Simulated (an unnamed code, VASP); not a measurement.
## Two plane-wave programs on ScGaS

```
Sc Ga S
1.0
     4.05718    0.00000    0.00000
     0.00000    4.05718    0.00000
     0.00000    0.00000    7.75761
Sc Ga S
2 2 2
Direct
  0.50000 0.00000 0.65000
  0.00000 0.50000 0.35000
  0.00000 0.00000 0.00000
  0.50000 0.50000 0.00000
  0.50000 0.00000 0.22200
  0.00000 0.50000 0.77800
```

Change from the starting cell: species swapped into the PrTiGe type (P4/nmm, No. 129).

Alike in both runs: task single point; functional PBE; k mesh 4 × 4 × 2; occupations gaussian, width 0.1 eV; no spin polarisation.

```csv
,VASP,unnamed code
version,VASP 6.6.1,unnamed code
potentials or method,"VASP PAW PBE potentials, release 64 (Sc_sv, Ga_d, S)","scalar-relativistic, plane waves, PAW"
plane-wave cutoff (eV),520,420
valence electrons in the cell,60,60
```

The unnamed code gave:

```
gap on the k mesh at the Fermi level (eV)                     : none
pressure (GPa)                                                : -3.8
traceless stress, the component that is largest in VASP (GPa) : 3.81
rms of the force components (eV/Å)                            : 1.206
```

**Question.** Which values does VASP return?

**Answer.** gap on the k mesh at the Fermi level (eV): none; pressure (GPa): -3.8; traceless stress, the component that is largest in VASP (GPa): 3.81; rms of the force components (eV/Å): 1.209.

Atom by atom the forces differ by 0.004 eV/Å (rms over components). A gap of «none» marks a metal or a gap that the smearing closes. The functional is the same, so the differences come from potentials, cutoffs and numerics.

The k mesh is coarse, so the values compare programs but aren't converged.

Cost of the runs:

|  | VASP | unnamed code |
| --- | --- | --- |
| wall time | not given | 7.8 s |
| run on | 1 core | 1 thread |
| processor | virtual AMD Turin | Intel Xeon at 2.5 GHz (Skylake/Cascade Lake) |
| launch command | `mpirun -np 1 vasp_std > vasp.out` | `dft run input.yaml --threads 1 --pin off --max-ram 2560MiB --backend cpu --events-out ev --progress --plain --runs-dir out` |

Each run was timed once on a host shared with other jobs, which can slow it. A time includes anything else that the run computed. The unnamed code was a development build. These times show the scale of the cost.
